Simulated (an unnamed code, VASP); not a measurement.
## W: VASP beside the unnamed code

```
CELL_PARAMETERS angstrom
-1.59178 1.59178 1.61566
1.59178 -1.59178 1.61566
1.59178 1.59178 -1.61566
ATOMIC_POSITIONS crystal
W 0.00000 0.00000 0.00000
```

Change from the starting cell: strain +0.000 along x and y, +0.015 along z, atoms carried along.

Alike in both runs: task single point; functional PBE; k mesh 26 × 26 × 26; occupations gaussian, width 0.15 eV; no spin polarisation.

|  | VASP | unnamed code |
| --- | --- | --- |
| version | VASP 6.6.1 | unnamed code |
| potentials or method | VASP PAW PBE potentials, release 64 (W_sv) | scalar-relativistic, plane waves, PAW |
| plane-wave cutoff (eV) | 520 | 420 |
| valence electrons in the cell | 14 | 14 |

|  | VASP | unnamed code | unnamed code less VASP |
| --- | --- | --- | --- |
| gap on the k mesh at the Fermi level (eV) | none | none | - |
| pressure (GPa) | -3.9 | -4.3 | -0.45 |
| traceless stress, the component that is largest in VASP (GPa) | -2.93 | -2.93 | -0.001 |

A gap of «none» marks a metal or a gap that the smearing closes. The functional is the same, so the differences come from potentials, cutoffs and numerics.

Spin-orbit coupling is off throughout.

Cost of the runs:

|  | VASP | unnamed code |
| --- | --- | --- |
| wall time | not given | 5.6 s |
| run on | 1 core | 2 threads |
| processor | AMD EPYC 7R13 (Zen 3) | AMD EPYC 7R43 (Zen 3) |
| launch command | `mpirun -np 1 vasp_std > vasp.out` | `dft run input.yaml --threads 2 --pin off --max-ram 5120MiB --backend cpu --events-out ev --progress --plain --runs-dir out` |

Each run was timed once on a host shared with other jobs, which can slow it. A time includes anything else that the run computed. The unnamed code was a development build. These times show the scale of the cost.
